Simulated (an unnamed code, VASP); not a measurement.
## Ta2C: VASP beside the unnamed code

INCAR

```
SYSTEM = Ta2C
PREC     = Accurate       ! precision mode
ENCUT    = 520            ! plane-wave cutoff, eV
EDIFF    = 1E-6           ! SCF threshold, eV
ISMEAR   = 0              ! smearing method
SIGMA    = 0.1            ! smearing width, eV
LREAL    = .FALSE.        ! projectors in reciprocal space
LASPH    = .TRUE.         ! aspherical terms in the spheres
NELM     = 60             ! most SCF steps
ALGO     = Normal         ! electronic algorithm
ISIF     = 2              ! what is computed and relaxed
LWAVE    = .FALSE.        ! write WAVECAR
LCHARG   = .TRUE.         ! write CHGCAR
GGA      = PS             ! functional
LELF     = .TRUE.         ! ELF
LVHAR    = .TRUE.       
NBANDS   = 20             ! bands
```

KPOINTS

```
Automatic mesh
0
G
  1 1 1
  0 0 0
```

The input POSCAR:

```
Ta2C
1.0
    3.1269953695      0.0278657459      0.0245225195
   -1.5393652409      2.6471422471     -0.0113915460
    0.0390541105      0.0015993642      4.9840500141
Ta C
2 1
Direct
    0.3181010407      0.6533369423      0.2528364193
    0.6458859567      0.2960974728      0.7394656542
    0.0036776188     -0.0083256325     -0.0027342063
```

Input for the unnamed code:

```yaml
crystal:
  lattice:
    - [3.1269953695, 0.0278657459, 0.0245225195]
    - [-1.5393652409, 2.6471422471, -0.011391546]
    - [0.0390541105, 0.0015993642, 4.9840500141]
  atoms:
    - { symbol: Ta, position: [0.3181010407, 0.6533369423, 0.2528364193] }
    - { symbol: Ta, position: [0.6458859567, 0.2960974728, 0.7394656542] }
    - { symbol: C, position: [0.0036776188, -0.0083256325, -0.0027342063] }
basis:
  ecutwfc: 420
kpoints:
  mp_grid: { grid: [1, 1, 1] }
hamiltonian:
  xc: pbesol
scf:
  occupations: { method: gaussian, width: 0.1 }
output:
  forces: true
  stress: true
  eigenvalues: true
```

Change from the starting cell: kmesh displaced: [1, 1, 1] Gamma-centred.

Alike in both runs: task single point; functional PBEsol; k mesh 1 × 1 × 1; occupations gaussian, width 0.1 eV; no spin polarisation.

```csv
,VASP,unnamed code
version,VASP 6.6.1,unnamed code
potentials or method,"VASP PAW PBE potentials, release 64 (Ta_pv, C), cutoff 520 eV","scalar-relativistic, plane waves, PAW"
valence electrons in the cell,26,30
```

```csv
,VASP,unnamed code,unnamed code less VASP
gap on the k mesh at the Fermi level (eV),0.18,0.18,+0.004
least direct gap on the mesh (eV),0.18,0.18,+0.004
rms of the force components (eV/Å),4.738,4.738,-0.0006
```

VASP's potentials were made for PBE, not for PBEsol. Atom by atom the forces differ by 0.016 eV/Å (rms over components). With one functional, cell and mesh, what is left measures potentials, basis and numerics. VASP's potentials hold 26 valence electrons a cell and the unnamed code's 30, so a difference there can come from the potentials and not from the codes.

The k mesh is coarse, so the values compare programs but aren't converged. Neither program's run includes spin-orbit coupling.
